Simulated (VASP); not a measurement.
Runs of VASP 6.6.1 on ZrS2. Symmetry: P-3m1, No. 164, trigonal system. The conventional cell has a = 3.691 Å, b = 3.691 Å, c = 6.041 Å, α = 90.00°, β = 90.00°, γ = 120.00°. Zr (site symmetry -3m) has 6 S at 2.57 Å within 3.4 Å. Within 3.4 Å of S (site symmetry 3m) lie 3 Zr at 2.57 Å. 

```csv
k mesh,gap on the mesh (eV),pressure (GPa),largest force (eV/Å)
3 × 3 × 2,1.56,(c),0.11
6 × 6 × 3,1.43,(a),0.02
4 × 4 × 2,1.37,0.3,0.04
5 × 5 × 3,(b),0.1,0.03
```

Alike in all rows: task single point; level r2SCAN; potentials or basis VASP PAW PBE potentials, release 64 (Zr_sv, S); no spin polarisation; cell as given; cutoff (eV) 550; smearing fermi-dirac 0.02 eV.

Estimate the missing entries.

(a) 0.0; (b) 1.47; (c) 0.5.

Caveats: some runs use coarse meshes; the PAW data sets were made with another functional, which shifts forces and pressure a little.

A k mesh can miss the band edges, and the runs leave out spin-orbit coupling on Zr.

Timing: 4 timed runs behind this (r2SCAN single point; inputs of 3 atoms) took 68 to 99 s of wall time each, on one MPI rank of Intel Xeon 8259CL. Launch command: `mpirun -np 1 vasp_std > vasp.out`. The hosts were shared with other jobs.
